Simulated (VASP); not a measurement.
# Zr in VASP: single point with PBE

Aim: the single point of Zr with PBE.

Everything below comes from runs of VASP 6.6.1. Logs are shortened: lines on timing, memory, paths and dates and some standing lists are left out, and cuts for length are marked.

## Step 1: The cell of the first run

The cell holds a sheet with vacuum, 2 atoms: a = 2.999 Å, b = 2.999 Å, c = 26.115 Å, α = 90.00°, β = 90.00°, γ = 90.00°.

The cell was generated, and may not be a known phase.

## Step 2: Single point, PBE

INCAR reads:

```
  PREC = Accurate
  ENCUT = 400
  EDIFF = 1E-6
  ISMEAR = 0
  SIGMA = 0.1
  LREAL = F
  LASPH = T
  NELM = 120
  ALGO = Normal
  ISIF = 2
  LWAVE = F
  LCHARG = F
  LDIPOL = T
  IDIPOL = 3
  DIPOL = 0.5 0.5 0.287
  GGA = PE
  NBANDS = 19
  GGA_COMPAT = F
  NELMDL = -8
```

KPOINTS reads:

```
Automatic mesh
0
Gamma
  6 6 1
```

POSCAR reads:

```
Zr
1.0
    2.9985182682      0.0000000000      0.0000000000
    0.0000000000      2.9985182682      0.0000000000
    0.0000000000      0.0000000000     26.1151813939
Zr
2
Direct
    0.5000000000      1.0000000000      0.2457548755
    0.0000000000      0.5000000000      0.3286236737
```

Potentials or basis: VASP PAW PBE potentials, release 64 (Zr_sv).

The run is started by

```sh
> cat potpaw_PBE.64/Zr_sv/POTCAR > POTCAR
> mpirun -np 1 vasp_std > vasp.out
```

OUTCAR:

```text
PREC = Accurate
   ENCUT = 400
   EDIFF = 1E-6
   ISMEAR = 0
   LREAL = F
   LASPH = T
   NELM = 120
   ISIF = 2
   GGA = PE
   NELMDL = -8

 ion  position               nearest neighbor table
   1  0.500  0.000  0.246-   2 3.03   2 3.03   2 3.03   2 3.03
   2  0.000  0.500  0.329-   1 3.03   1 3.03   1 3.03   1 3.03

  LATTYP: Found a simple tetragonal cell.
 ALAT       =     2.9985182682
 C/A-ratio  =     8.7093621109

  Lattice vectors:

 A1 = (   2.9985182682,   0.0000000000,   0.0000000000)
 A2 = (   0.0000000000,   2.9985182682,   0.0000000000)
 A3 = (   0.0000000000,   0.0000000000,  26.1151813939)

Analysis of symmetry for initial positions (statically):
=====================================================================
 Subroutine PRICEL returns:
 Original cell was already a primitive cell.

 Routine SETGRP: Setting up the symmetry group for a
 simple tetragonal supercell.

 Subroutine GETGRP returns: Found 16 space group operations
 (whereof  4 operations were pure point group operations)
 out of a pool of 16 trial point group operations.

The static configuration has the point symmetry C_2v.
 The point group associated with its full space group is D_4h.

Analysis of symmetry for dynamics (positions and initial velocities):
=====================================================================
 Subroutine PRICEL returns:
 Original cell was already a primitive cell.

 Routine SETGRP: Setting up the symmetry group for a
 simple tetragonal supercell.

 Subroutine GETGRP returns: Found 16 space group operations
 (whereof  4 operations were pure point group operations)
 out of a pool of 16 trial point group operations.

The dynamic configuration has the point symmetry C_2v.
 The point group associated with its full space group is D_4h.

 Subroutine INISYM returns: Found 16 space group operations
 (whereof  4 operations are pure point group operations),
 and found     1 'primitive' translations

----------------------------------------------------------------------------------------

                                     Primitive cell

  volume of cell :     234.8045

  direct lattice vectors                    reciprocal lattice vectors
     2.998518268  0.000000000  0.000000000     0.333498052  0.000000000  0.000000000
     0.000000000  2.998518268  0.000000000     0.000000000  0.333498052  0.000000000
     0.000000000  0.000000000 26.115181394     0.000000000  0.000000000  0.038291903

  length of vectors
     2.998518268  2.998518268 26.115181394     0.333498052  0.333498052  0.038291903

  position of ions in fractional coordinates (direct lattice)
     0.500000000  0.000000000  0.245754875
     0.000000000  0.500000000  0.328623674

  ion indices of the primitive-cell ions
   primitive index   ion index
                 1           1
                 2           2

----------------------------------------------------------------------------------------

 KPOINTS: Automatic mesh

Automatic generation of k-mesh.
 Grid dimensions read from file:
 generate k-points for:    6    6    1

 Generating k-lattice:

  Cartesian coordinates                     Fractional coordinates (reciprocal lattice)
     0.055583009  0.000000000  0.000000000     0.166666667  0.000000000  0.000000000
     0.000000000  0.055583009  0.000000000     0.000000000  0.166666667  0.000000000
     0.000000000  0.000000000  0.038291903     0.000000000  0.000000000  1.000000000

  Length of vectors
     0.055583009  0.055583009  0.038291903

  Shift w.r.t. Gamma in fractional coordinates (k-lattice)
     0.000000000  0.000000000  0.000000000

 Subroutine IBZKPT returns following result:
 ===========================================

 Found     10 irreducible k-points:

 Following reciprocal coordinates:
            Coordinates               Weight
  0.000000  0.000000  0.000000      1.000000
  0.166667  0.000000  0.000000      4.000000
  0.333333  0.000000  0.000000      4.000000
  0.500000  0.000000  0.000000      2.000000
  0.166667  0.166667  0.000000      4.000000
  0.333333  0.166667  0.000000      8.000000
  0.500000  0.166667  0.000000      4.000000
  0.333333  0.333333  0.000000      4.000000
  0.500000  0.333333  0.000000      4.000000
  0.500000  0.500000  0.000000      1.000000
   k-points           NKPTS =     10   k-points in BZ     NKDIM =     10   number of bands    NBANDS=     19
   number of dos      NEDOS =    301   number of ions     NIONS =      2
   total plane-waves  NPLWV =  72000
   dimension x,y,z NGX =    20 NGY =   20 NGZ =  180
   dimension x,y,z NGXF=    40 NGYF=   40 NGZF=  360
   ions per type =               2
   NGX,Y,Z   is equivalent  to a cutoff of  11.09, 11.09, 11.46 a.u.
   NGXF,Y,Z  is equivalent  to a cutoff of  22.18, 22.18, 22.92 a.u.
 SYSTEM =  unknown system
   PREC   = accura    normal or accurate (medium, high low for compatibility)
   ISTART =      0    job   : 0-new  1-cont  2-samecut
   ICHARG =      2    charge: 1-file 2-atom 10-const
   ISPIN  =      1    spin polarized calculation?
   LNONCOLLINEAR =      F non collinear calculations
   LSORBIT =      F    spin-orbit coupling
   LASPH  =      T    aspherical Exc in radial PAW
   ENCUT  =  400.0 eV  29.40 Ry    5.42 a.u.   4.89  4.89 42.59*2*pi/ulx,y,z
   NELM   =    120;   NELMIN=  2; NELMDL= -8     # of ELM steps
   EDIFF  = 0.1E-05   stopping-criterion for ELM
   LREAL  =      F    real-space projection
   EDIFFG = 0.1E-04   stopping-criterion for IOM
   NSW    =      0    number of steps for IOM
   IBRION =     -1    ionic relax: 0-MD 1-quasi-New 2-CG
   NFREE  =      0    steps in history (QN), initial steepest desc. (CG)
   ISIF   =      2    stress and relaxation
   ISYM   =      2    0-nonsym 1-usesym 2-fastsym
   POTIM  = 0.5000    time-step for ionic-motion
   TEBEG  =    0.0;   TEEND  =   0.0 temperature during run
   PSTRESS=    0.0 pullay stress
   NELECT =      24.0000    total number of electrons
   NUPDOWN=      -1.0000    fix difference up-down
   EMIN   =  10.00;   EMAX   =-10.00  energy-range for DOS
   EFERMI =   0.00;   METHOD = LEGACY
   ISMEAR =     0;   SIGMA  =   0.10  broadening in eV -4-tet -1-fermi 0-gaus
   EFERMI_NEDOS =   21; number of points for ismear=-14 and -15
   IALGO  =     38    algorithm
   IMIX   =      4    mixing-type and parameters
     AMIX     =   0.40;   BMIX     =  1.00
     AMIX_MAG =   1.60;   BMIX_MAG =  1.00
  volume/ion in A,a.u.               =     117.40       792.27
  Fermi-wavevector in a.u.,A,eV,Ry     =   0.765438  1.446467  7.971581  0.585895
  Thomas-Fermi vector in A             =   1.865558
   LORBIT       =      0    0 simple, 1 ext, 2 COOP (PROOUT), +10 PAW based schemes
   GGA     = PE    functional components
   LHFCALC =     F    Hartree Fock is set to
   AEXX    =    0.0000 exact exchange contribution
   IVDW    =     0    specifies the selected vdW correction
   LEPSILON=     F    determine dielectric tensor
   LRPA    =     F    only Hartree local field effects (RPA)
 non-spin polarized calculation
 Gauss-broadening in eV      SIGMA  =   0.10
  energy-cutoff  :      400.00
  volume of cell :      234.80
 maximum number of plane-waves:      4324
 NGX is ok and might be reduce to    20

 dipolmoment           0.000000      0.000000     -0.000008 electrons x Angstroem

 number of electron      24.0000000 magnetization

 dipolmoment           0.000000      0.000000      0.000001 electrons x Angstroem

 Free energy of the ion-electron system (eV)
  ---------------------------------------------------
  ext. energy  EPLUGINS =         0.00000000
  ---------------------------------------------------
  free energy    TOTEN  =       -15.52149585 eV

  energy without entropy =      -15.50966427  energy(sigma->0) =      -15.51558006

 E-fermi :  -1.4511     XC(G=0):  -2.8805

 val. band max:       -1.4598539828   @ k =   0.1667   0.0000   0.0000
 cond. band min:      -1.3977035431   @ k =   0.5000   0.0000   0.0000
 fundamental gap:      0.0621504396
 Fermi energy:        -1.4511035299

 k-point     1 :       0.0000    0.0000    0.0000
  band No.  band energies     occupation
      1     -50.1954      2.00000
      2     -50.0201      2.00000
      3     -28.5649      2.00000
      4     -27.8242      2.00000
      5     -27.8176      2.00000
      6     -27.8176      2.00000
[... 11 lines left out ...]
     18       2.3959      0.00000
     19       2.4979      0.00000

 k-point     2 :       0.1667    0.0000    0.0000
  band No.  band energies     occupation
      1     -50.1588      2.00000
      2     -50.0062      2.00000
      3     -28.5284      2.00000
      4     -28.1323      2.00000
      5     -27.7795      2.00000
      6     -27.7786      2.00000
[... 11 lines left out ...]
     18       2.0427      0.00000
     19       2.7579      0.00000

 k-point     3 :       0.3333    0.0000    0.0000
  band No.  band energies     occupation
      1     -50.0759      2.00000
      2     -49.9869      2.00000
      3     -28.5926      2.00000
      4     -28.5701      2.00000
      5     -28.0340      2.00000
      6     -27.8075      2.00000
[... 11 lines left out ...]
     18       1.3159      0.00000
     19       2.7845      0.00000

 k-point     4 :       0.5000    0.0000    0.0000
  band No.  band energies     occupation
      1     -50.0056      2.00000
      2     -50.0056      2.00000
      3     -28.7575      2.00000
      4     -28.7575      2.00000
      5     -27.9364      2.00000
      6     -27.9364      2.00000
[... 99 lines left out ...]
     18       1.7959      0.00000
     19       3.2134      0.00000

 k-point     9 :       0.5000    0.3333    0.0000
  band No.  band energies     occupation
      1     -49.9315      2.00000
      2     -49.9315      2.00000
      3     -28.6493      2.00000
      4     -28.6493      2.00000
      5     -28.1911      2.00000
      6     -28.1911      2.00000
[... 11 lines left out ...]
     18       2.1760      0.00000
     19       5.4856      0.00000

 k-point    10 :       0.5000    0.5000    0.0000
  band No.  band energies     occupation
      1     -49.9064      2.00000
      2     -49.9064      2.00000
      3     -28.6982      2.00000
      4     -28.6982      2.00000
      5     -28.2627      2.00000
      6     -28.2627      2.00000
[... 11 lines left out ...]
     18       4.0326      0.00000
     19       5.4034      0.00000

------------------------ aborting loop because EDIFF is reached ----------------------------------------

 vacuum level on the upper side and lower side of the slab       (xc-potential included)        -0.008        -0.008

  FORCE on cell =-STRESS in cart. coord.  units (eV):
  Direction    XX          YY          ZZ          XY          YZ          ZX
  --------------------------------------------------------------------------------------
  -------------------------------------------------------------------------------------
  Total       -0.0601253     -0.0601253     -0.0694501      0.0000000      0.0000000      0.0000000
  in kB       -0.4102624     -0.4102624     -0.4738892      0.0000000      0.0000000      0.0000000
  external PRESSURE =      -0.4314713 kB  Pullay stress =       0.0000000 kB

 VOLUME and BASIS-vectors are now :
 -----------------------------------------------------------------------------
  energy-cutoff  :      400.00
  volume of cell :      234.80
      direct lattice vectors                 reciprocal lattice vectors
     2.998518268  0.000000000  0.000000000     0.333498052  0.000000000  0.000000000
     0.000000000  2.998518268  0.000000000     0.000000000  0.333498052  0.000000000
     0.000000000  0.000000000 26.115181394     0.000000000  0.000000000  0.038291903

 POSITION                                       TOTAL-FORCE (eV/Angst)
 -----------------------------------------------------------------------------------
      1.49926      0.00000      6.41793         0.000000     -0.000000     -0.006267
      0.00000      1.49926      8.58207        -0.000000      0.000000      0.006267
 -----------------------------------------------------------------------------------
    total drift:                                0.000000      0.000000      0.000014

  FREE ENERGIE OF THE ION-ELECTRON SYSTEM (eV)
  ---------------------------------------------------
  free  energy   TOTEN  =       -15.5214958518 eV

  energy  without entropy=      -15.5096642738  energy(sigma->0) =      -15.51558006

 vacuum level on the upper side and lower side of the slab         2.650         2.650
```

It took 61 s on 1 thread of Intel Xeon 8481C, shared host; peak memory 0.25 GiB.

Results:

| Quantity | Value |
| --- | --- |
| Free energy | -15.5215 eV |
| Largest force | 0.006 eV/Å |
| Band gap on the k mesh | zero (bands 12 and 13 overlap by 0.39 eV) |

Forces on the atoms (eV/Å):
```
Zr   0.000  0.000 -0.006
Zr   0.000  0.000  0.006
```

Levels at points of the mesh, in eV from the Fermi level:
```
           k point  band 10  band 11  band 12  band 13  band 14  band 15
(0.00, 0.00, 0.00)    -3.15    -2.08    -0.39    -0.33     0.59     2.15
(0.50, 0.00, 0.00)    -2.16     0.05     0.05     0.64     0.64     1.83
(0.50, 0.50, 0.00)    -2.63    -1.44    -1.44     2.16     2.16     3.47
```

The gap in the log of VASP goes by the Fermi energy; the results here count the filled bands.